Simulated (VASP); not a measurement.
# AlCo (Pm-3m) in VASP: single point with PBEsol

Aim: the single point of AlCo with PBEsol.

All numbers are computed with VASP 6.6.1; they aren't measurements. Logs are shortened: lines on timing, memory, paths and dates and some standing lists are left out, and cuts for length are marked.

### Step 1. The cell of the first run

The structure is cubic, space group Pm-3m (No. 221). Conventional cell: a = 2.823 Å, b = 2.823 Å, c = 2.823 Å, α = 90.00°, β = 90.00°, γ = 90.00°. Al (site symmetry m-3m) has 8 Co at 2.44 Å and 6 Al at 2.82 Å within 3.2 Å. Co (site symmetry m-3m) has 8 Al at 2.44 Å and 6 Co at 2.82 Å within 3.2 Å.

### Step 2. Single point, PBEsol

INCAR reads:

```
PREC = Accurate ; ENCUT = 520
EDIFF = 1E-6 ; ISMEAR = 0
SIGMA = 0.1 ; LREAL = F
LASPH = T ; NELM = 60
ALGO = Normal ; ISIF = 2
LWAVE = F ; LCHARG = F
GGA = PS ; NBANDS = 13
```

KPOINTS reads:

```
regular mesh
0
Gamma
  14 14 14
```

POSCAR reads:

```
AlCo
1.0
    2.8225853316      0.0000000000      0.0000000000
    0.0000000000      2.8225853316      0.0000000000
    0.0000000000      0.0000000000      2.8225853316
Al Co
1 1
Direct
    0.0000000000      0.0000000000      0.0000000000
    0.5000000000      0.5000000000      0.5000000000
```

Potentials or basis: VASP PAW PBE potentials, release 64 (Al, Co).

On the command line:

```console
cat potpaw_PBE.64/Al/POTCAR potpaw_PBE.64/Co/POTCAR > POTCAR
mpirun -np 1 vasp_std > vasp.out
```

OUTCAR:

```text
PREC = Accurate
   ENCUT = 520
   EDIFF = 1E-6
   ISMEAR = 0
   LREAL = F
   LASPH = T
   NELM = 60
   ISIF = 2
   GGA = PS

 ion  position               nearest neighbor table
   1  0.000  0.000  0.000-   2 2.44   2 2.44   2 2.44   2 2.44   2 2.44   2 2.44   2 2.44   2 2.44

   2  0.500  0.500  0.500-   1 2.44   1 2.44   1 2.44   1 2.44   1 2.44   1 2.44   1 2.44   1 2.44

  LATTYP: Found a simple cubic cell.
 ALAT       =     2.8225853316

  Lattice vectors:

 A1 = (   2.8225853316,   0.0000000000,   0.0000000000)
 A2 = (   0.0000000000,   2.8225853316,   0.0000000000)
 A3 = (   0.0000000000,   0.0000000000,   2.8225853316)

Analysis of symmetry for initial positions (statically):
=====================================================================
 Subroutine PRICEL returns:
 Original cell was already a primitive cell.

 Routine SETGRP: Setting up the symmetry group for a
 simple cubic supercell.

 Subroutine GETGRP returns: Found 48 space group operations
 (whereof 48 operations were pure point group operations)
 out of a pool of 48 trial point group operations.

The static configuration has the point symmetry O_h .

Analysis of symmetry for dynamics (positions and initial velocities):
=====================================================================
 Subroutine PRICEL returns:
 Original cell was already a primitive cell.

 Routine SETGRP: Setting up the symmetry group for a
 simple cubic supercell.

 Subroutine GETGRP returns: Found 48 space group operations
 (whereof 48 operations were pure point group operations)
 out of a pool of 48 trial point group operations.

The dynamic configuration has the point symmetry O_h .

 Subroutine INISYM returns: Found 48 space group operations
 (whereof 48 operations are pure point group operations),
 and found     1 'primitive' translations

----------------------------------------------------------------------------------------

                                     Primitive cell

  volume of cell :      22.4875

  direct lattice vectors                    reciprocal lattice vectors
     2.822585332  0.000000000  0.000000000     0.354285126  0.000000000  0.000000000
     0.000000000  2.822585332  0.000000000     0.000000000  0.354285126  0.000000000
     0.000000000  0.000000000  2.822585332     0.000000000  0.000000000  0.354285126

  length of vectors
[... 91 lines left out ...]
   TEBEG  =    0.0;   TEEND  =   0.0 temperature during run
   PSTRESS=    0.0 pullay stress
   NELECT =      12.0000    total number of electrons
   NUPDOWN=      -1.0000    fix difference up-down
   EMIN   =  10.00;   EMAX   =-10.00  energy-range for DOS
   EFERMI =   0.00;   METHOD = LEGACY
   ISMEAR =     0;   SIGMA  =   0.10  broadening in eV -4-tet -1-fermi 0-gaus
   EFERMI_NEDOS =   21; number of points for ismear=-14 and -15
   IALGO  =     38    algorithm
   IMIX   =      4    mixing-type and parameters
     AMIX     =   0.40;   BMIX     =  1.00
     AMIX_MAG =   1.60;   BMIX_MAG =  1.00
  volume/ion in A,a.u.               =      11.24        75.88
  Fermi-wavevector in a.u.,A,eV,Ry     =   1.327868  2.509306 23.990239  1.763233
  Thomas-Fermi vector in A             =   2.457148
   LORBIT       =      0    0 simple, 1 ext, 2 COOP (PROOUT), +10 PAW based schemes
   GGA     = PS    functional components
   LHFCALC =     F    Hartree Fock is set to
   AEXX    =    0.0000 exact exchange contribution
   IVDW    =     0    specifies the selected vdW correction
   LEPSILON=     F    determine dielectric tensor
   LRPA    =     F    only Hartree local field effects (RPA)
 non-spin polarized calculation
 Gauss-broadening in eV      SIGMA  =   0.10
  energy-cutoff  :      520.00
  volume of cell :       22.49
 maximum number of plane-waves:       624
 NGX is ok and might be reduce to    24
   NGX = 11   NGY = 11   NGZ = 11

 number of electron      11.9999996 magnetization

 Free energy of the ion-electron system (eV)
  ---------------------------------------------------
  ext. energy  EPLUGINS =         0.00000000
  ---------------------------------------------------
  free energy    TOTEN  =       -13.08409297 eV

  energy without entropy =      -13.08080733  energy(sigma->0) =      -13.08245015

 E-fermi :  10.8464     XC(G=0): -12.5268

 val. band max:       10.8380747898   @ k =   0.5000   0.3571   0.0714
 cond. band min:      10.9159065756   @ k =   0.5000   0.2857   0.0000
 fundamental gap:      0.0778317858
 Fermi energy:        10.8463964336

 k-point     1 :       0.0000    0.0000    0.0000
  band No.  band energies     occupation
      1      -0.4269      2.00000
      2       7.7233      2.00000
      3       7.7233      2.00000
      4       9.9872      2.00000
      5       9.9872      2.00000
      6       9.9872      2.00000
      7      16.9482      0.00000
      8      16.9482      0.00000
      9      16.9482      0.00000
     10      19.7119      0.00000
     11      19.7119      0.00000
     12      26.5443      0.00000
     13      32.7909      0.00000
[... 354 lines left out ...]
  band No.  band energies     occupation
      1       2.7303      2.00000
      2       6.6676      2.00000
      3       8.2065      2.00000
      4       8.9257      2.00000
      5       9.2968      2.00000
      6       9.7336      2.00000
      7      11.5270      0.00000
      8      15.4436      0.00000
      9      19.3760      0.00000
     10      20.8721      0.00000
     11      23.2419      0.00000
     12      25.6487      0.00000
     13      27.9402      0.00000

 [... further k-points ...]

------------------------ aborting loop because EDIFF is reached ----------------------------------------

  FORCE on cell =-STRESS in cart. coord.  units (eV):
  Direction    XX          YY          ZZ          XY          YZ          ZX
  --------------------------------------------------------------------------------------
  -------------------------------------------------------------------------------------
  Total        0.0142285      0.0142285      0.0142285     -0.0000000     -0.0000000     -0.0000000
  in kB        1.0137477      1.0137477      1.0137477     -0.0000000     -0.0000000     -0.0000000
  external PRESSURE =       1.0137477 kB  Pullay stress =       0.0000000 kB

 VOLUME and BASIS-vectors are now :
 -----------------------------------------------------------------------------
  energy-cutoff  :      520.00
  volume of cell :       22.49
      direct lattice vectors                 reciprocal lattice vectors
     2.822585332  0.000000000  0.000000000     0.354285126  0.000000000  0.000000000
     0.000000000  2.822585332  0.000000000     0.000000000  0.354285126  0.000000000
     0.000000000  0.000000000  2.822585332     0.000000000  0.000000000  0.354285126

 POSITION                                       TOTAL-FORCE (eV/Angst)
 -----------------------------------------------------------------------------------
      0.00000      0.00000      0.00000         0.000000      0.000000      0.000000
      1.41129      1.41129      1.41129         0.000000      0.000000      0.000000
 -----------------------------------------------------------------------------------
    total drift:                                0.000000     -0.000000     -0.000000

  FREE ENERGIE OF THE ION-ELECTRON SYSTEM (eV)
  ---------------------------------------------------
  free  energy   TOTEN  =       -13.0840929695 eV

  energy  without entropy=      -13.0808073309  energy(sigma->0) =      -13.08245015
```

Wall time 9.3 s (1 thread of Intel Xeon 6975P-C (Granite Rapids), shared host); peak memory 0.16 GiB.

Results:

| Quantity | Value |
| --- | --- |
| Free energy | -13.0841 eV |
| Pressure | 0.1 GPa |
| Band gap on the k mesh | zero (bands 6 and 7 overlap by 2.63 eV) |

Caveat: the PAW data sets were made with another functional, which shifts forces and pressure a little; the run has no spin polarisation.
